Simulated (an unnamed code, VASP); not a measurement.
## MgSe: VASP beside the unnamed code

The input INCAR:

```
SYSTEM = MgSe
PREC     = Accurate       ! precision mode
ENCUT    = 600            ! plane-wave cutoff, eV
EDIFF    = 1E-6           ! SCF threshold, eV
ISMEAR   = 0              ! smearing method
SIGMA    = 0.01           ! smearing width, eV
LREAL    = .FALSE.        ! projectors in reciprocal space
LASPH    = .TRUE.         ! aspherical terms in the spheres
NELM     = 120            ! most SCF steps
ALGO     = Normal         ! electronic algorithm
ISIF     = 2              ! what is computed and relaxed
LWAVE    = .FALSE.        ! write WAVECAR
LCHARG   = .TRUE.         ! write CHGCAR
GGA      = PE             ! functional
LELF     = .TRUE.         ! ELF
LVHAR    = .TRUE.       
NBANDS   = 11             ! bands
GGA_COMPAT= .FALSE.
```

File KPOINTS:

```
regular mesh
0
G
  6 6 6
  0 0 0
```

The input POSCAR:

```
MgSe
1.0
    0.0000000000      2.7255000000      2.7255000000
    2.7255000000      0.0000000000      2.7255000000
    2.7255000000      2.7255000000      0.0000000000
Mg Se
1 1
Direct
    0.0000000000      0.0000000000      0.0000000000
    0.5183452578      0.4816547422      0.4816547422
```

Input for the unnamed code:

```yaml
crystal:
  lattice:
    - [0.0, 2.7255, 2.7255]
    - [2.7255, 0.0, 2.7255]
    - [2.7255, 2.7255, 0.0]
  atoms:
    - { symbol: Mg, position: [0.0, 0.0, 0.0] }
    - { symbol: Se, position: [0.5183452577508714, 0.4816547422491286, 0.4816547422491286] }
kpoints:
  mp_grid:
    grid: [6, 6, 6]
hamiltonian:
  xc: pbe
scf:
  occupations:
    method: fixed
output:
  forces: true
```

Alike in both runs: task single point; functional PBE; k mesh 6 × 6 × 6; no spin polarisation.

```csv
,VASP,unnamed code
version,VASP 6.6.1,unnamed code
potentials or method,"VASP PAW PBE potentials, release 64 (Mg, Se)","plane waves, PAW"
plane-wave cutoff (eV),600,420
occupations,"gaussian, width 0.01 eV",fixed
valence electrons in the cell,8,26
```

```csv
,VASP,unnamed code,unnamed code less VASP
rms of the force components (eV/Å),0.152,0.151,-0.0008
```

Atom by atom the forces differ by 0.001 eV/Å (rms over components). VASP's potentials hold 8 valence electrons a cell and the unnamed code's 26, so a difference there can come from the potentials and not from the codes.
